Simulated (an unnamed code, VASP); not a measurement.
**One calculation of CaF2, two programs**

Contents of POSCAR:

```
CaF2
1.0
    0.0000000000      2.7310000000      2.7310000000
    2.7310000000      0.0000000000      2.7310000000
    2.7310000000      2.7310000000      0.0000000000
Ca F
1 2
Direct
    0.0000000000      0.0000000000      0.0000000000
    0.7500000000      0.7500000000      0.7500000000
    0.2500000000      0.2500000000      0.2500000000
```

Contents of INCAR.step1:

```
SYSTEM = CaF2
PREC = Accurate ; ENCUT = 580
EDIFF = 1E-5 ; ISMEAR = -1
SIGMA = 0.05 ; LREAL = .False.
LASPH = .True. ; NELM = 120
ALGO = Normal ; ISIF = 2
LWAVE = .True. ; LCHARG = .False.
NBANDS = 19 ; GGA = PE
GGA_COMPAT = .False.
```

INCAR.step2

```
SYSTEM = CaF2
PREC = Accurate ; ENCUT = 580
EDIFF = 1E-6 ; ISMEAR = -1
SIGMA = 0.05 ; LREAL = .False.
LASPH = .True. ; NELM = 120
ALGO = Normal ; ISIF = 2
LWAVE = .False. ; LCHARG = .False.
METAGGA = R2SCAN ; LHFCALC = .True.
AEXX = 0.5 ; LMIXTAU = .True.
PRECFOCK = Normal ; NBANDS = 19
ISTART = 1 ; GGA_COMPAT = .False.
```

Contents of KPOINTS:

```
regular mesh
0
Gamma
  4 4 4
  0 0 0
```

input.yaml

```yaml
crystal:
  lattice:
    - [0.0, 2.731, 2.731]
    - [2.731, 0.0, 2.731]
    - [2.731, 2.731, 0.0]
  atoms:
    - { symbol: Ca, position: [0.0, 0.0, 0.0] }
    - { symbol: F, position: [0.75, 0.75, 0.75] }
    - { symbol: F, position: [0.25, 0.25, 0.25] }
hamiltonian:
  xc: r2scan50
  pseudopotentials: { kind: paw }
kpoints:
  mp_grid: { grid: [4, 4, 4] }
  band_path:
    path:
      - [[0.0, 0.0, 0.0], [0.5, 0.0, 0.5], [0.5, 0.25, 0.75], [0.375, 0.375, 0.75], [0.0, 0.0, 0.0], [0.5, 0.5, 0.5], [0.625, 0.25, 0.625], [0.5, 0.25, 0.75], [0.5, 0.5, 0.5], [0.375, 0.375, 0.75]]
      - [[0.625, 0.25, 0.625], [0.5, 0.0, 0.5]]
    npoints: 4
scf:
  occupations: { method: fermi_dirac, width: 0.05 }
  n_extra_bands: 7
output:
  forces: true
  stress: true
  eigenvalues: true
  fatbands: false
```

Alike in both runs: functional r2SCAN50; k mesh 4 × 4 × 4; occupations fermi-dirac, width 0.05 eV; no spin polarisation.

|  | VASP | unnamed code |
| --- | --- | --- |
| version | VASP 6.6.1 | unnamed code |
| potentials or method | VASP PAW PBE potentials, release 64 (Ca_sv, F) | unnamed-code PAW |
| plane-wave cutoff (eV) | 580 | 500 |
| valence electrons in the cell | 24 | 24 |
| task | single point | band structure |

VASP gave:

| Item | Value |
| --- | --- |
| gap on the k mesh at the Fermi level (eV) | 13.14 |
| least direct gap on the mesh (eV) | 13.42 |
| pressure (GPa) | -2.6 |

Problem. Estimate the unnamed code's values.

Solution. gap on the k mesh at the Fermi level (eV): 13.15; least direct gap on the mesh (eV): 13.43; pressure (GPa): -3.0.

VASP's potentials were made for PBE, not for r2SCAN50.

The k mesh is coarse, so the values compare programs but aren't converged.

Cost of the runs:

|  | VASP | unnamed code |
| --- | --- | --- |
| wall time | not given | 71 s |
| run on | 1 core | 2 threads |
| processor | virtual AMD Turin | Arm Neoverse V1 |
| launch command | `mpirun -np 1 vasp_std > vasp.out` | `dft run input.yaml --threads 2 --pin off --max-ram 5632MiB --backend cpu --events-out ev --progress --plain --runs-dir out` |

Each run was timed once on a host shared with other jobs, which can slow it. A time includes anything else that the run computed. The unnamed code was a development build. These times show the scale of the cost.
